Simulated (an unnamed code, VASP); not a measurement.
## Two plane-wave programs on K

File INCAR:

```
PREC = Accurate
ENCUT = 520
EDIFF = 1E-6
ISMEAR = -1
SIGMA = 0.05
LREAL = F
LASPH = T
NELM = 80
ALGO = Fast
ISIF = 2
LWAVE = F
LCHARG = F
GGA = PE
NBANDS = 16
```

The input KPOINTS:

```
Automatic mesh
0
Gamma
  9 9 9
```

Contents of POSCAR:

```
K
1.0
   -2.2081090471      2.2081090471      8.0458679461
    2.2081090471     -2.2081090471      8.0458679461
    2.2081090471      2.2081090471     -8.0458679461
K
2
Direct
    0.4993260000      0.5157040000      0.0174310000
    0.2599020000      0.7444840000      0.5017180000
```

The input input.yaml:

```yaml
crystal:
  lattice:
    - [-2.2081090471, 2.2081090471, 8.0458679461]
    - [2.2081090471, -2.2081090471, 8.0458679461]
    - [2.2081090471, 2.2081090471, -8.0458679461]
  atoms:
    - { symbol: K, position: [0.499326, 0.515704, 0.017431] }
    - { symbol: K, position: [0.259902, 0.744484, 0.501718] }
hamiltonian:
  xc: pbe
  pseudopotentials: { kind: paw }
kpoints:
  mp_grid: { grid: [9, 9, 9] }
scf:
  occupations: { method: fermi_dirac, width: 0.05 }
output:
  forces: true
  stress: true
  eigenvalues: true
```

Change from the starting cell: atoms moved at random, drawn with an rms of 0.05 Å.

Alike in both runs: task single point; functional PBE; k mesh 9 × 9 × 9; occupations fermi-dirac, width 0.05 eV; no spin polarisation.

|  | VASP | unnamed code |
| --- | --- | --- |
| version | VASP 6.6.1 | unnamed code |
| potentials or method | VASP PAW PBE potentials, release 64 (K_sv) | unnamed-code PAW |
| plane-wave cutoff (eV) | 520 | 420 |
| valence electrons in the cell | 18 | 18 |

|  | VASP | unnamed code | unnamed code less VASP |
| --- | --- | --- | --- |
| gap on the k mesh at the Fermi level (eV) | none | none | - |
| pressure (GPa) | -0.1 | 0.0 | +0.01 |
| traceless stress, the component that is largest in VASP (GPa) | -0.05 | -0.05 | 0.000 |
| rms of the force components (eV/Å) | 0.010 | 0.010 | +0.0002 |

Atom by atom the forces differ by 0.000 eV/Å (rms over components). A gap of «none» marks a metal or a gap that the smearing closes.

Cost of the runs:

|  | VASP | unnamed code |
| --- | --- | --- |
| wall time | not given | 16 s |
| run on | 1 core | 2 threads |
| processor | Intel Xeon Platinum 8488C (Sapphire Rapids) | Intel Xeon at 2.7 GHz |
| launch command | `mpirun -np 1 vasp_std > vasp.out` | `dft run input.yaml --threads 2 --pin off --max-ram 5120MiB --backend cpu --events-out ev --progress --plain --runs-dir out` |

Each run was timed once on a shared host, so it is rough. A run may also have computed things that aren't shown. The unnamed code was a development build. These times show the scale of the cost.
